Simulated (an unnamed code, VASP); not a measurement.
Two plane-wave programs on AlNi

Contents of INCAR:

```
  PREC = Accurate
  ENCUT = 520
  EDIFF = 1E-7
  ISMEAR = 0
  SIGMA = 0.15
  LREAL = F
  LASPH = T
  NELM = 80
  ALGO = Fast
  ISIF = 2
  LWAVE = F
  LCHARG = F
  GGA = PE
  NBANDS = 14
```

KPOINTS

```
regular mesh
0
Gamma
  16 16 16
```

POSCAR

```
AlNi
1.0
    2.8927237805      0.0000000000      0.0000000000
    0.0000000000      2.8927237805      0.0000000000
    0.0000000000      0.0000000000      2.8927237805
Al Ni
1 1
Direct
   -0.0345694949     -0.0276555959      0.0000000000
    0.5158917043      0.5127133634      0.5000000000
```

Input for the unnamed code:

```yaml
crystal:
  lattice:
    - [2.8927237805, 0.0, 0.0]
    - [0.0, 2.8927237805, 0.0]
    - [0.0, 0.0, 2.8927237805]
  atoms:
    - { symbol: Al, position: [-0.0345694949, -0.0276555959, 0.0] }
    - { symbol: Ni, position: [0.5158917043, 0.5127133634, 0.5] }
basis:
  ecutwfc: 520.0
kpoints:
  mp_grid: { grid: [16, 16, 16] }
hamiltonian:
  xc: pbe
  pseudopotentials: { kind: paw, paw: { folder: soft_1 } }
scf:
  occupations: { method: gaussian, width: 0.15 }
output:
  forces: true
  stress: true
  eigenvalues: true
```

Change from the starting cell: mode 4 frozen in at -0.100 Å and mode 5 at -0.080 Å (largest displacements).

Alike in both runs: task single point; functional PBE; k mesh 16 × 16 × 16; occupations gaussian, width 0.15 eV; no spin polarisation.

```csv
,VASP,unnamed code
version,VASP 6.6.1,unnamed code
potentials or method,"VASP PAW PBE potentials, release 64 (Al, Ni)","scalar-relativistic, plane waves, PAW"
plane-wave cutoff (eV),520,520
valence electrons in the cell,13,21
```

|  | VASP | unnamed code | unnamed code less VASP |
| --- | --- | --- | --- |
| gap on the k mesh at the Fermi level (eV) | none | none | - |
| pressure (GPa) | 2.3 | 2.2 | -0.07 |
| traceless stress, the component that is largest in VASP (GPa) | 2.36 | 2.33 | -0.021 |
| rms of the force components (eV/Å) | 0.650 | 0.646 | -0.0042 |

Atom by atom the forces differ by 0.004 eV/Å (rms over components). A gap of «none» marks a metal or a gap that the smearing closes. VASP's potentials hold 13 valence electrons a cell and the unnamed code's 21, so a difference there can come from the potentials and not from the codes.

Time and hardware:

- unnamed code: 49 s of wall time on 2 threads of an Arm Neoverse N1, started by `dft run input.yaml --threads 2 --pin off --max-ram 4096MiB --backend cpu --events-out ev --progress --plain --runs-dir out`.

Each run was timed once on a host shared with other jobs, which can slow it. A run may also have computed things that aren't shown. The unnamed code was a development build.
